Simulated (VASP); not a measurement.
A run of VASP 6.6.1 is set up as follows.

The input INCAR:

```
SYSTEM = Cr
PREC = Accurate
ENCUT = 520
EDIFF = 1E-6
ISMEAR = -1
SIGMA = 0.08
LREAL = .FALSE.
LASPH = .TRUE.
NELM = 100
ALGO = Normal
ISIF = 2
LWAVE = .FALSE.
LCHARG = .FALSE.
GGA = PE
NBANDS = 12
```

KPOINTS

```
regular mesh
0
G
  21 21 21
  0 0 0
```

File POSCAR:

```
Cr
1.0
   -1.4242443870      1.4242443870      1.4242443870
    1.4242443870     -1.4242443870      1.4242443870
    1.4242443870      1.4242443870     -1.4242443870
Cr
1
Direct
    0.0000000000      0.0000000000      0.0000000000
```

Potentials or basis: VASP PAW PBE potentials, release 64 (Cr_pv).

Run with:

```console
$ cat potpaw_PBE.64/Cr_pv/POTCAR > POTCAR
$ mpirun -np 1 vasp_std > vasp.out
```

(1) What does it give for the pressure?

(2) Estimate the band gap on the k mesh.

Results:

(1) -0.5 GPa.

(2) zero (band 6 reaches 13.34 eV, above the bottom of band 7 at 10.05 eV).

Caveat: the run has no spin polarisation.

Run time: the PBE single point behind this took 16 s on one MPI rank of AMD EPYC 9R45 (Zen 5). The host was shared with other jobs.
